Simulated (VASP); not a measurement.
# Pt in VASP: notebook, part 2 of 2

VASP 6.6.1. The steps go on from the part before.

### Step 3. Single point, PBE

The input, INCAR:

```
PREC = Accurate ; ENCUT = 520
EDIFF = 1E-7 ; ISMEAR = -1
SIGMA = 0.1 ; LREAL = F
LASPH = T ; NELM = 100
ALGO = Normal ; ISIF = 2
LWAVE = F ; LCHARG = F
LDIPOL = T ; IDIPOL = 3
DIPOL = 0.5 0.5 0.500 ; GGA = PE
NBANDS = 28
```

The input, KPOINTS:

```
regular mesh
0
Gamma
  14 10 1
```

The input, POSCAR:

```
Pt
1.0
    2.8085470212      0.0000000000      0.0000000000
    0.0000000000      3.9718852880      0.0000000000
    0.0000000000      0.0000000000     20.2128000000
Pt
4
Direct
    0.2500000000      0.2500000000      0.3957882992
    0.7500000000      0.7500000000      0.4652627661
    0.2500000000      0.2500000000      0.5347372335
    0.7500000000      0.7500000000      0.6042117008
```

Potentials or basis: VASP PAW PBE potentials, release 64 (Pt).

Launch:

```
$ cat potpaw_PBE.64/Pt/POTCAR > POTCAR
$ mpirun -np 1 vasp_std > vasp.out
```

OUTCAR:

```text
PREC = Accurate
   ENCUT = 520
   EDIFF = 1E-7
   ISMEAR = -1
   LREAL = F
   LASPH = T
   NELM = 100
   ISIF = 2
   GGA = PE

 ion  position               nearest neighbor table
   1  0.250  0.250  0.396-   2 2.81   2 2.81   2 2.81   2 2.81   3 2.81
   2  0.750  0.750  0.465-   1 2.81   1 2.81   1 2.81   1 2.81   3 2.81   3 2.81   3 2.81   3 2.81
                             4 2.81
   3  0.250  0.250  0.535-   1 2.81   4 2.81   4 2.81   4 2.81   4 2.81   2 2.81   2 2.81   2 2.81
                             2 2.81
   4  0.750  0.750  0.604-   3 2.81   3 2.81   3 2.81   3 2.81   2 2.81

[... 955 lines left out ...]
  -------------------------------------------------------------------------------------
  Total       -7.3315664     -5.7994456     -1.8913195      0.0000000      0.0000000      0.0000000
  in kB      -52.0957721    -41.2090104    -13.4391128      0.0000000      0.0000000      0.0000000
  external PRESSURE =     -35.5812985 kB  Pullay stress =       0.0000000 kB

 VOLUME and BASIS-vectors are now :
 -----------------------------------------------------------------------------
  energy-cutoff  :      520.00
  volume of cell :      225.48
      direct lattice vectors                 reciprocal lattice vectors
     2.808547021  0.000000000  0.000000000     0.356055994  0.000000000  0.000000000
     0.000000000  3.971885288  0.000000000     0.000000000  0.251769608  0.000000000
     0.000000000  0.000000000 20.212800000     0.000000000  0.000000000  0.049473601

 POSITION                                       TOTAL-FORCE (eV/Angst)
 -----------------------------------------------------------------------------------
      0.70214      0.99297      7.99999        -0.000000      0.000000      0.690521
      2.10641      2.97891      9.40426         0.000000     -0.000000     -0.762644
      0.70214      0.99297     10.80854        -0.000000     -0.000000      0.762644
      2.10641      2.97891     12.21281         0.000000      0.000000     -0.690521
 -----------------------------------------------------------------------------------
    total drift:                                0.000000      0.000000      0.000008

  FREE ENERGIE OF THE ION-ELECTRON SYSTEM (eV)
  ---------------------------------------------------
  free  energy   TOTEN  =       -21.7249069400 eV

  energy  without entropy=      -21.4643103361  energy(sigma->0) =      -21.59460864

 vacuum level on the upper side and lower side of the slab         4.303         4.303
```

OSZICAR:

```text
N       E                     dE             d eps       ncg     rms          rms(c)
DAV:   1     0.255730692802E+03    0.25573E+03   -0.16477E+04  2688   0.117E+03
DAV:   2    -0.729525343917E+01   -0.26303E+03   -0.24455E+03  3504   0.228E+02
DAV:   3    -0.228220569119E+02   -0.15527E+02   -0.14856E+02  3152   0.546E+01
[... 16 lines left out ...]
DAV:  20    -0.217249019822E+02   -0.22128E-05   -0.22653E-07  2264   0.964E-04    0.300E-04
DAV:  21    -0.217249052377E+02   -0.32555E-05   -0.62095E-08  1996   0.737E-04    0.905E-05
DAV:  22    -0.217249065377E+02   -0.13000E-05   -0.32484E-08  2048   0.424E-04    0.445E-05
DAV:  23    -0.217249069069E+02   -0.36924E-06   -0.11926E-08  1936   0.246E-04    0.213E-05
DAV:  24    -0.217249069400E+02   -0.33087E-07   -0.88066E-10  1844   0.862E-05
   1 F= -.21724907E+02 E0= -.21594609E+02  d E =-.260597E+00
```

It took 6.4 min on 1 thread of Intel Xeon 8481C, shared host; peak memory 0.45 GiB.

What came out:

| Property | Result |
| --- | --- |
| Free energy | -21.7249 eV |
| Largest force | 0.763 eV/Å |
| Band gap on the k mesh | zero (bands 20 and 21 overlap by 0.51 eV) |

Forces in eV/Å, atoms in the order of the input:
```
Pt   0.000  0.000  0.691
Pt   0.000  0.000 -0.763
Pt   0.000  0.000  0.763
Pt   0.000  0.000 -0.691
```

Levels at points of the mesh, in eV from the Fermi level:
| k point | band 17 | band 18 | band 19 | band 20 | band 21 | band 22 | band 23 | band 24 |
| --- | --- | --- | --- | --- | --- | --- | --- | --- |
| (0.00, 0.00, 0.00) | -0.72 | -0.58 | -0.40 | -0.30 | -0.06 | 0.39 | 0.55 | 3.43 |
| (0.50, 0.00, 0.00) | -0.13 | -0.13 | 0.21 | 0.21 | 2.15 | 2.15 | 2.60 | 2.60 |
| (0.00, 0.50, 0.00) | -0.90 | -0.90 | -0.16 | -0.16 | 0.17 | 0.17 | 0.46 | 0.46 |
| (0.50, 0.50, 0.00) | 0.13 | 0.13 | 0.18 | 0.18 | 1.92 | 1.92 | 5.48 | 5.48 |

Caveat: spin-orbit coupling is left out, which moves the levels of the heavy elements.

### Step 4. Single point, PBE

The input, INCAR:

```
PREC = Accurate
ENCUT = 520
EDIFF = 1E-6
ISMEAR = -1
SIGMA = 0.1
LREAL = F
LASPH = T
NELM = 60
ALGO = Normal
ISIF = 2
LWAVE = F
LCHARG = F
LDIPOL = T
IDIPOL = 3
DIPOL = 0.5 0.5 0.500
GGA = PE
NBANDS = 28
```

The input, KPOINTS:

```
Automatic mesh
0
Gamma
  14 10 1
```

The input, POSCAR:

```
Pt
1.0
    2.8085470212      0.0000000000      0.0000000000
    0.0000000000      3.9718852880      0.0000000000
    0.0000000000      0.0000000000     20.2128000000
Pt
4
Direct
    0.2500000000      0.2500000000      0.4017969771
    0.7500000000      0.7500000000      0.4591172155
    0.2500000000      0.2500000000      0.5408827829
    0.7500000000      0.7500000000      0.5982030241
```

Potentials or basis: VASP PAW PBE potentials, release 64 (Pt).

Launch:

```
$ cat potpaw_PBE.64/Pt/POTCAR > POTCAR
$ mpirun -np 1 vasp_std > vasp.out
```

OUTCAR:

```text
PREC = Accurate
   ENCUT = 520
   EDIFF = 1E-6
   ISMEAR = -1
   LREAL = F
   LASPH = T
   NELM = 60
   ISIF = 2
   GGA = PE

 ion  position               nearest neighbor table
   1  0.250  0.250  0.402-   2 2.69   2 2.69   2 2.69   2 2.69   3 2.81
   2  0.750  0.750  0.459-   1 2.69   1 2.69   1 2.69   1 2.69   4 2.81   3 2.94   3 2.94   3 2.94
                             3 2.94
   3  0.250  0.250  0.541-   4 2.69   4 2.69   4 2.69   4 2.69   1 2.81   2 2.94   2 2.94   2 2.94
                             2 2.94
   4  0.750  0.750  0.598-   3 2.69   3 2.69   3 2.69   3 2.69   2 2.81

[... 955 lines left out ...]
  -------------------------------------------------------------------------------------
  Total       -5.2815850     -2.0895349     -0.1732713      0.0000000      0.0000000      0.0000000
  in kB      -37.5292583    -14.8475683     -1.2312108      0.0000000      0.0000000      0.0000000
  external PRESSURE =     -17.8693458 kB  Pullay stress =       0.0000000 kB

 VOLUME and BASIS-vectors are now :
 -----------------------------------------------------------------------------
  energy-cutoff  :      520.00
  volume of cell :      225.48
      direct lattice vectors                 reciprocal lattice vectors
     2.808547021  0.000000000  0.000000000     0.356055994  0.000000000  0.000000000
     0.000000000  3.971885288  0.000000000     0.000000000  0.251769608  0.000000000
     0.000000000  0.000000000 20.212800000     0.000000000  0.000000000  0.049473601

 POSITION                                       TOTAL-FORCE (eV/Angst)
 -----------------------------------------------------------------------------------
      0.70214      0.99297      8.12144         0.000000     -0.000000      0.025945
      2.10641      2.97891      9.28004        -0.000000      0.000000      0.011066
      0.70214      0.99297     10.93276        -0.000000      0.000000     -0.011066
      2.10641      2.97891     12.09136        -0.000000      0.000000     -0.025945
 -----------------------------------------------------------------------------------
    total drift:                                0.000000      0.000000      0.000047

  FREE ENERGIE OF THE ION-ELECTRON SYSTEM (eV)
  ---------------------------------------------------
  free  energy   TOTEN  =       -21.8877824801 eV

  energy  without entropy=      -21.6284690616  energy(sigma->0) =      -21.75812577

 vacuum level on the upper side and lower side of the slab         4.309         4.309
```

Wall time 6 min (1 thread of Intel Xeon 8481C, shared host); peak memory 0.45 GiB.

Results:

| Quantity | Value |
| --- | --- |
| Free energy | -21.8878 eV |
| Largest force | 0.026 eV/Å |
| Band gap on the k mesh | zero (bands 20 and 21 overlap by 0.47 eV) |

Forces on the atoms (eV/Å):
```
Pt   0.000  0.000  0.026
Pt   0.000  0.000  0.011
Pt   0.000  0.000 -0.011
Pt   0.000  0.000 -0.026
```

Caveat: spin-orbit coupling is left out, which moves the levels of the heavy elements.

### Step 5. Summary

| cell | cutoff (eV) | electric field (eV/Å) | gap on the mesh (eV) | largest force (eV/Å) |
| --- | --- | --- | --- | --- |
| as given, atomic positions A | 400 | -0.1 eV/Å | none | 0.03 |
| as given, atomic positions B | 520 | - | none | 0.76 |
| as given, atomic positions A | 520 | - | none | 0.03 |

Alike in all rows: task single point; level PBE; potentials or basis VASP PAW PBE potentials, release 64 (Pt); no spin polarisation; k mesh 14 × 10 × 1; smearing fermi-dirac 0.1 eV.

Caveats: spin-orbit coupling is left out, which moves the levels of the heavy elements.

Total energies depend on the potentials used, so only differences within one code and one set of settings carry meaning.
